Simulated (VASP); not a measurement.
# C (P6_222) in VASP: further runs

C is run at these levels: PBE; tasks: single point, relaxation of cell and atoms.

Program: VASP 6.6.1. These are calculated values, not measurements. Logs are shortened: lines on timing, memory, paths and dates and some standing lists are left out, and cuts for length are marked.

**1. The cell of the first run**

The structure is hexagonal, space group P6_222 (No. 180). The conventional cell has a = 2.605 Å, b = 2.605 Å, c = 2.800 Å, α = 90.00°, β = 90.00°, γ = 120.00°. Within 2.1 Å of C (site symmetry 222) lie 4 C at 1.60 Å.

The cell was generated, and may not be a known phase.

**2. Single point, PBE**

INCAR

```
SYSTEM = C
ALGO = Normal ; EDIFF = 1E-6
ENCUT = 600 ; GGA = PE
GGA_COMPAT = .FALSE. ; ISIF = 2
ISMEAR = 0 ; LASPH = .TRUE.
LCHARG = .FALSE. ; LREAL = .FALSE.
LWAVE = .FALSE. ; NBANDS = 13
NELM = 120 ; PREC = Accurate
SIGMA = 0.02
```

KPOINTS

```
k-points
0
G
  12 12 10
  0 0 0
```

POSCAR

```
C
1.0
    2.6053341948      0.0000000000      0.0000000000
   -1.3026670974      2.2562855981      0.0000000000
    0.0000000000      0.0000000000      2.8002773798
C
3
Direct
    0.0000000000      0.5000000000      0.6666666667
    0.5000000000      0.5000000000      0.3333333333
    0.5000000000      0.0000000000      0.0000000000
```

Potentials or basis: VASP PAW PBE potentials, release 64 (C).

Run with:

```console
$ cat potpaw_PBE.64/C/POTCAR > POTCAR
$ mpirun -np 1 vasp_std > vasp.out
```

OUTCAR:

```text
SYSTEM = C
   EDIFF = 1E-6
   ENCUT = 600
   GGA = PE
   ISIF = 2
   ISMEAR = 0
   LASPH = .TRUE.
   LREAL = .FALSE.
   NELM = 120
   PREC = Accurate

 ion  position               nearest neighbor table
   1  0.000  0.500  0.667-   3 1.60   3 1.60   2 1.60   2 1.60
   2  0.500  0.500  0.333-   3 1.60   3 1.60   1 1.60   1 1.60
   3  0.500  0.000  0.000-   1 1.60   2 1.60   2 1.60   1 1.60

  LATTYP: Found a hexagonal cell.
 ALAT       =     2.6053341948
 C/A-ratio  =     1.0748246369

  Lattice vectors:

 A1 = (   2.6053341948,   0.0000000000,   0.0000000000)
 A2 = (  -1.3026670974,   2.2562855981,   0.0000000000)
 A3 = (   0.0000000000,   0.0000000000,   2.8002773798)

Analysis of symmetry for initial positions (statically):
=====================================================================
 Subroutine PRICEL returns:
 Original cell was already a primitive cell.

 Routine SETGRP: Setting up the symmetry group for a
 hexagonal supercell.

 Subroutine GETGRP returns: Found 12 space group operations
 (whereof  4 operations were pure point group operations)
 out of a pool of 24 trial point group operations.

The static configuration has the point symmetry D_2 .
 The point group associated with its full space group is D_6 .

Analysis of symmetry for dynamics (positions and initial velocities):
=====================================================================
 Subroutine PRICEL returns:
 Original cell was already a primitive cell.

 Routine SETGRP: Setting up the symmetry group for a
 hexagonal supercell.

 Subroutine GETGRP returns: Found 12 space group operations
 (whereof  4 operations were pure point group operations)
 out of a pool of 24 trial point group operations.

The dynamic configuration has the point symmetry D_2 .
 The point group associated with its full space group is D_6 .

 Subroutine INISYM returns: Found 12 space group operations
 (whereof  4 operations are pure point group operations),
 and found     1 'primitive' translations

----------------------------------------------------------------------------------------

                                     Primitive cell

  volume of cell :      16.4611

  direct lattice vectors                    reciprocal lattice vectors
     2.605334195  0.000000000  0.000000000     0.383827918  0.221603152  0.000000000
    -1.302667097  2.256285598  0.000000000     0.000000000  0.443206304  0.000000000
     0.000000000  0.000000000  2.800277380     0.000000000  0.000000000  0.357107481

  length of vectors
     2.605334195  2.605334195  2.800277380     0.443206304  0.443206304  0.357107481

  position of ions in fractional coordinates (direct lattice)
     0.000000000  0.500000000  0.666666667
     0.500000000  0.500000000  0.333333333
     0.500000000  0.000000000  0.000000000

  ion indices of the primitive-cell ions
   primitive index   ion index
                 1           1
                 2           2
                 3           3

----------------------------------------------------------------------------------------

 KPOINTS: k-points

Automatic generation of k-mesh.
 Grid dimensions read from file:
 generate k-points for:   12   12   10

 Generating k-lattice:

  Cartesian coordinates                     Fractional coordinates (reciprocal lattice)
     0.031985660  0.018466929  0.000000000     0.083333333  0.000000000  0.000000000
     0.000000000  0.036933859  0.000000000     0.000000000  0.083333333  0.000000000
     0.000000000  0.000000000  0.035710748     0.000000000  0.000000000  0.100000000

  Length of vectors
     0.036933859  0.036933859  0.035710748

  Shift w.r.t. Gamma in fractional coordinates (k-lattice)
     0.000000000  0.000000000  0.000000000

 Subroutine IBZKPT returns following result:
 ===========================================

 Found    114 irreducible k-points:

 Following reciprocal coordinates:
            Coordinates               Weight
  0.000000  0.000000  0.000000      1.000000
  0.083333 -0.000000  0.000000      6.000000
  0.166667  0.000000  0.000000      6.000000
  0.250000 -0.000000  0.000000      6.000000
  0.333333  0.000000  0.000000      6.000000
  0.416667 -0.000000  0.000000      6.000000
[... 16 lines left out ...]
  0.250000 -0.000000  0.100000     12.000000
  0.333333  0.000000  0.100000     12.000000
 [... further k-points ...]
   k-points           NKPTS =    114   k-points in BZ     NKDIM =    114   number of bands    NBANDS=     13
   number of dos      NEDOS =    301   number of ions     NIONS =      3
   total plane-waves  NPLWV =  13824
   dimension x,y,z NGX =    24 NGY =   24 NGZ =   24
   dimension x,y,z NGXF=    48 NGYF=   48 NGZF=   48
   ions per type =               3
   NGX,Y,Z   is equivalent  to a cutoff of  15.31, 15.31, 14.25 a.u.
   NGXF,Y,Z  is equivalent  to a cutoff of  30.63, 30.63, 28.50 a.u.
 SYSTEM =  C
   PREC   = accura    normal or accurate (medium, high low for compatibility)
   ISTART =      0    job   : 0-new  1-cont  2-samecut
   ICHARG =      2    charge: 1-file 2-atom 10-const
   ISPIN  =      1    spin polarized calculation?
   LNONCOLLINEAR =      F non collinear calculations
   LSORBIT =      F    spin-orbit coupling
   LASPH  =      T    aspherical Exc in radial PAW
   ENCUT  =  600.0 eV  44.10 Ry    6.64 a.u.   5.20  5.20  5.59*2*pi/ulx,y,z
   NELM   =    120;   NELMIN=  2; NELMDL= -5     # of ELM steps
   EDIFF  = 0.1E-05   stopping-criterion for ELM
   LREAL  =      F    real-space projection
[... 7 lines left out ...]
   TEBEG  =    0.0;   TEEND  =   0.0 temperature during run
   PSTRESS=    0.0 pullay stress
   NELECT =      12.0000    total number of electrons
   NUPDOWN=      -1.0000    fix difference up-down
   EMIN   =  10.00;   EMAX   =-10.00  energy-range for DOS
   EFERMI =   0.00;   METHOD = LEGACY
   ISMEAR =     0;   SIGMA  =   0.02  broadening in eV -4-tet -1-fermi 0-gaus
   EFERMI_NEDOS =   21; number of points for ismear=-14 and -15
   IALGO  =     38    algorithm
   IMIX   =      4    mixing-type and parameters
     AMIX     =   0.40;   BMIX     =  1.00
     AMIX_MAG =   1.60;   BMIX_MAG =  1.00
  volume/ion in A,a.u.               =       5.49        37.03
  Fermi-wavevector in a.u.,A,eV,Ry     =   1.473383  2.784291 29.536319  2.170858
  Thomas-Fermi vector in A             =   2.588283
   LORBIT       =      0    0 simple, 1 ext, 2 COOP (PROOUT), +10 PAW based schemes
   GGA     = PE    functional components
   LHFCALC =     F    Hartree Fock is set to
   AEXX    =    0.0000 exact exchange contribution
   IVDW    =     0    specifies the selected vdW correction
   LEPSILON=     F    determine dielectric tensor
   LRPA    =     F    only Hartree local field effects (RPA)
 non-spin polarized calculation
 Gauss-broadening in eV      SIGMA  =   0.02
  energy-cutoff  :      600.00
  volume of cell :       16.46
 maximum number of plane-waves:       563
 NGX is ok and might be reduce to    24
   NGX = 11   NGY = 11   NGZ = 11

 number of electron      12.0000000 magnetization

 Free energy of the ion-electron system (eV)
  ---------------------------------------------------
  ext. energy  EPLUGINS =         0.00000000
  ---------------------------------------------------
  free energy    TOTEN  =       -23.93634896 eV

  energy without entropy =      -23.93634896  energy(sigma->0) =      -23.93634896

 E-fermi :  11.0668     XC(G=0): -13.7047

 val. band max:       10.9451298538   @ k =   0.0000   0.0000   0.5000
 cond. band min:      12.8700869275   @ k =   0.5000  -0.0000   0.0000
 fundamental gap:      1.9249570737
 Fermi energy:        11.0667772097

 k-point     1 :       0.0000    0.0000    0.0000
  band No.  band energies     occupation
      1     -11.5178      2.00000
      2       2.9036      2.00000
      3       2.9036      2.00000
      4       4.3724      2.00000
      5       9.0715      2.00000
      6       9.0715      2.00000
      7      17.7657      0.00000
      8      17.7657      0.00000
      9      20.3200      0.00000
     10      20.6787      0.00000
     11      20.6787      0.00000
     12      21.8808      0.00000
     13      23.9606      0.00000

 k-point     2 :       0.0833   -0.0000    0.0000
  band No.  band energies     occupation
      1     -11.3558      2.00000
      2       2.9253      2.00000
      3       3.0261      2.00000
      4       4.0418      2.00000
      5       8.4145      2.00000
      6       8.8439      2.00000
      7      18.0521      0.00000
      8      18.5347      0.00000
      9      19.3397      0.00000
     10      20.3540      0.00000
     11      21.2828      0.00000
     12      21.7009      0.00000
     13      24.5965      0.00000

 k-point     3 :       0.1667    0.0000    0.0000
  band No.  band energies     occupation
      1     -10.8717      2.00000
      2       2.3417      2.00000
      3       3.3827      2.00000
      4       3.6995      2.00000
      5       7.1706      2.00000
      6       8.2980      2.00000
      7      17.6704      0.00000
      8      18.8935      0.00000
      9      19.1448      0.00000
     10      20.5431      0.00000
     11      21.1174      0.00000
     12      22.0135      0.00000
     13      26.2212      0.00000

 k-point     4 :       0.2500   -0.0000    0.0000
  band No.  band energies     occupation
      1     -10.0722      2.00000
      2       0.5889      2.00000
      3       3.9364      2.00000
      4       4.0602      2.00000
      5       6.1192      2.00000
      6       7.6769      2.00000
      7      16.0806      0.00000
      8      17.8690      0.00000
      9      19.2485      0.00000
     10      20.5312      0.00000
     11      22.4836      0.00000
     12      23.0343      0.00000
     13      27.7907      0.00000

 k-point     5 :       0.3333    0.0000    0.0000
  band No.  band energies     occupation
      1      -8.9741      2.00000
      2      -1.5090      2.00000
      3       4.5972      2.00000
      4       4.6018      2.00000
      5       5.3983      2.00000
      6       7.1547      2.00000
      7      14.5280      0.00000
      8      16.4964      0.00000
      9      19.2530      0.00000
     10      20.0135      0.00000
     11      24.2157      0.00000
     12      24.4502      0.00000
     13      28.3179      0.00000
[... 257 lines left out ...]
 k-point    22 :       0.1667    0.0000    0.1000
  band No.  band energies     occupation
      1     -10.7174      2.00000
      2       0.9284      2.00000
      3       2.7726      2.00000
      4       5.7556      2.00000
      5       7.2632      2.00000
      6       8.3546      2.00000
      7      16.6401      0.00000
      8      18.6395      0.00000
      9      19.7966      0.00000
     10      20.6714      0.00000
     11      20.9773      0.00000
     12      21.8496      0.00000
     13      26.5708      0.00000

 k-point    23 :       0.2500   -0.0000    0.1000
  band No.  band energies     occupation
      1      -9.9186      2.00000
      2       0.6661      2.00000
      3       1.7846      2.00000
      4       6.0119      2.00000
      5       6.2377      2.00000
      6       7.6906      2.00000
      7      15.2429      0.00000
      8      18.6864      0.00000
      9      19.0908      0.00000
     10      20.1964      0.00000
     11      22.5529      0.00000
     12      22.8230      0.00000
     13      28.3219      0.00000

 k-point    24 :       0.3333    0.0000    0.1000
  band No.  band energies     occupation
      1      -8.8217      2.00000
      2      -1.3647      2.00000
      3       2.5311      2.00000
      4       5.5142      2.00000
      5       6.1835      2.00000
      6       7.0374      2.00000
      7      14.1497      0.00000
      8      17.5558      0.00000
      9      18.7739      0.00000
     10      19.6687      0.00000
     11      24.0775      0.00000
     12      24.4219      0.00000
     13      29.1226      0.00000

 [... further k-points ...]

------------------------ aborting loop because EDIFF is reached ----------------------------------------

  FORCE on cell =-STRESS in cart. coord.  units (eV):
  Direction    XX          YY          ZZ          XY          YZ          ZX
  --------------------------------------------------------------------------------------
  -------------------------------------------------------------------------------------
  Total       -0.0000544     -0.0000544      0.0120551     -0.0000000      0.0000000      0.0000000
  in kB       -0.0052946     -0.0052946      1.1733362     -0.0000000      0.0000000      0.0000000
  external PRESSURE =       0.3875824 kB  Pullay stress =       0.0000000 kB

 VOLUME and BASIS-vectors are now :
 -----------------------------------------------------------------------------
  energy-cutoff  :      600.00
  volume of cell :       16.46
      direct lattice vectors                 reciprocal lattice vectors
     2.605334195  0.000000000  0.000000000     0.383827918  0.221603152  0.000000000
    -1.302667097  2.256285598  0.000000000     0.000000000  0.443206304  0.000000000
     0.000000000  0.000000000  2.800277380     0.000000000  0.000000000  0.357107481

 POSITION                                       TOTAL-FORCE (eV/Angst)
 -----------------------------------------------------------------------------------
     -0.65133      1.12814      1.86685        -0.000000      0.000000     -0.000000
      0.65133      1.12814      0.93343         0.000000     -0.000000      0.000000
      1.30267      0.00000      0.00000        -0.000000      0.000000     -0.000000
 -----------------------------------------------------------------------------------
    total drift:                               -0.000000      0.000000     -0.000000

  FREE ENERGIE OF THE ION-ELECTRON SYSTEM (eV)
  ---------------------------------------------------
  free  energy   TOTEN  =       -23.9363489607 eV

  energy  without entropy=      -23.9363489607  energy(sigma->0) =      -23.93634896
```

It took 18 s on 1 thread of Intel Xeon (Emerald Rapids), shared host; peak memory 0.14 GiB.

What came out:

```yaml
Free_energy: -23.9363 eV
Pressure: 0.0 GPa
Band_gap_on_the_k_mesh: 1.93 eV (least direct gap 4.64 eV)
```

Stress tensor (GPa, compression positive):
```
0.00 0.00 0.00
0.00 0.00 0.00
0.00 0.00 0.12
```

**3. Relaxation of cell and atoms, PBE**

INCAR

```
PREC = Accurate
ENCUT = 600
EDIFF = 1E-7
ISMEAR = 0
SIGMA = 0.02
LREAL = False
LASPH = True
NELM = 120
ALGO = Normal
ISIF = 3
LWAVE = False
LCHARG = False
GGA = PE
IBRION = 2
NSW = 100
EDIFFG = -0.01
GGA_COMPAT = False
NELMIN = 4
```

KPOINTS

```
regular mesh
0
Gamma
  12 12 10
```

POSCAR

```
C
1.0
    2.6053142217      0.0000000000      0.0000000000
   -1.3026571108      2.2562683008      0.0000000000
    0.0000000000      0.0000000000      2.7997064387
C
3
Direct
    0.0000000000      0.5000000000      0.6666666667
    0.5000000000      0.5000000000      0.3333333333
    0.5000000000      0.0000000000      0.0000000000
```

Potentials or basis: VASP PAW PBE potentials, release 64 (C).

Run with:

```console
$ cat potpaw_PBE.64/C/POTCAR > POTCAR
$ mpirun -np 1 vasp_std > vasp.out
```

Run time: 28 s. Hardware: 1 thread of Intel Xeon (Emerald Rapids), shared host; peak memory 0.14 GiB.

It converged, with:

```
Free energy                           : -23.9363 eV
Relaxed volume                        : 5.49 Å³/atom
Relaxed cell                          : a = 2.605 Å, b = 2.605 Å, c = 2.801 Å, α = 90.00°, β = 90.00°, γ = 120.00°
Space group after relaxing (to 0.1 Å) : P6_222 (No. 180)
Energy gained by relaxing             : 0.0 meV/atom
Ionic steps                           : 3
Pressure after relaxing               : 0.0 GPa
Band gap on the k mesh                : 1.93 eV (least direct gap 4.64 eV)
```

Final structure:
```yaml
crystal:
  lattice:
    - [2.60535, 0.00000, 0.00000]
    - [-1.30267, 2.25630, 0.00000]
    - [0.00000, 0.00000, 2.80055]
  atoms:
    - { symbol: C, position: [0.00000, 0.50000, 0.66667] }
    - { symbol: C, position: [0.50000, 0.50000, 0.33333] }
    - { symbol: C, position: [0.50000, 0.00000, 0.00000] }
```

Levels at points of the mesh, in eV from the valence-band top:
```
           k point  band 4  band 5  band 6  band 7  band 8  band 9
(0.00, 0.00, 0.00)   -6.57   -1.87   -1.87    6.82    6.82    9.38
(0.50, 0.00, 0.00)   -5.68   -5.49   -4.22    1.93    4.11    8.13
(0.00, 0.00, 0.50)   -3.14   -1.61    0.00    4.92    4.92    7.26
(0.50, 0.00, 0.50)  -11.72   -4.47   -3.38    2.71    4.01   10.15
```

A k mesh can miss the band edges.

**4. Relaxation of cell and atoms, PBE**

This run uses another cell than the first one, of 4.67 Å³/atom.

INCAR

```
ALGO = Normal ; EDIFF = 1E-7
EDIFFG = -0.04 ; ENCUT = 600
GGA = PE ; GGA_COMPAT = F
IBRION = 2 ; ISIF = 3
ISMEAR = 0 ; LASPH = T
LCHARG = F ; LREAL = F
LWAVE = F ; NELM = 120
NELMIN = 4 ; NSW = 90
PREC = Accurate ; SIGMA = 0.1
```

KPOINTS

```
k-points
0
Gamma
  9 9 6
```

POSCAR

```
C
1.0
    2.4328369000      0.0000000000      0.0000000000
   -1.2164184500      2.1068985600      0.0000000000
    0.0000000000      0.0000000000      2.7343254000
C
3
Direct
    0.0000000000      0.5000000000      0.6666666700
    0.5000000000      0.5000000000      0.3333333300
    0.5000000000      0.0000000000      0.0000000000
```

Run with:

```console
$ cat potpaw_PBE.64/C/POTCAR > POTCAR
$ mpirun -np 1 vasp_std > vasp.out
```

It took 30 s on 1 thread of Intel Xeon (Emerald Rapids), shared host; peak memory 0.12 GiB.

The run converged. Its results:

| Quantity | Value |
| --- | --- |
| Free energy | -23.9292 eV |
| Relaxed volume | 5.48 Å³/atom |
| Relaxed cell | a = 2.604 Å, b = 2.604 Å, c = 2.800 Å, α = 90.00°, β = 90.00°, γ = 120.00° |
| Space group after relaxing (to 0.1 Å) | P6_222 (No. 180) |
| Energy gained by relaxing | 240.7 meV/atom |
| Ionic steps | 7 |
| Pressure after relaxing | 0.7 GPa |
| Band gap on the k mesh | 2.14 eV (least direct gap 4.93 eV) |

Stress tensor (GPa, compression positive):
```
0.88 0.00 0.00
0.00 0.88 0.00
0.00 0.00 0.44
```

The path:
```tsv
step	energy change (eV)	largest force (eV/Å)	pressure (GPa)	volume (Å³)
1	0.0000	0.0000	94.78	14.02
2	0.1897	0.0000	-59.53	20.36
3	-0.7183	0.0000	-4.48	16.66
4	-0.7197	0.0000	-1.77	16.55
5	-0.7196	0.0000	-0.41	16.50
6	-0.7212	0.0000	1.45	16.42
7	-0.7220	0.0000	0.74	16.45
```

Final structure:
```xyz
3
Lattice="2.6044 0.0000 0.0000 -1.3022 2.2554 0.0000 0.0000 0.0000 2.8003" Properties=species:S:1:pos:R:3 pbc="T T T"
C    -0.6511    1.1277    1.8669
C     0.6511    1.1277    0.9334
C     1.3022    0.0000    0.0000
```

Levels at points of the mesh, in eV from the valence-band top:
```tsv
k point	band 2	band 3	band 4	band 5	band 6	band 7	band 8	band 9	band 10
(0.00, 0.00, 0.00)	-8.05	-8.05	-6.57	-1.87	-1.87	6.84	6.84	9.39	9.74
(0.00, 0.00, 0.50)	-18.64	-3.13	-3.13	-1.61	0.00	4.93	4.93	7.27	7.27
```

Caveat: the volume moved by over 15 % at a fixed basis, so the end points are rough. A k mesh can miss the band edges.

**5. The runs side by side**

```csv
task,cell,k mesh,smearing,gap on the mesh (eV),pressure (GPa)
single point,"a = 2.605, b = 2.605, c = 2.800 Å, angles 90.0, 90.0, 120.0°, 3 atoms",12 × 12 × 10,gaussian 0.02 eV,1.93,0.0
relaxation of cell and atoms,"relaxed from a = 2.605, b = 2.605, c = 2.800 Å, angles 90.0, 90.0, 120.0°, 3 atoms",12 × 12 × 10,gaussian 0.02 eV,1.93,0.0
relaxation of cell and atoms,"relaxed from a = 2.433, b = 2.433, c = 2.734 Å, angles 90.0, 90.0, 120.0°, 3 atoms",9 × 9 × 6,gaussian 0.1 eV,2.14,0.7
```

Alike in all rows: level PBE; potentials or basis VASP PAW PBE potentials, release 64 (C); no spin polarisation; cutoff (eV) 600.

Caveats: the volume moved by over 15 % at a fixed basis, so the end points are rough (at least some runs).

Absolute energies hang on the potentials; compare differences alone.
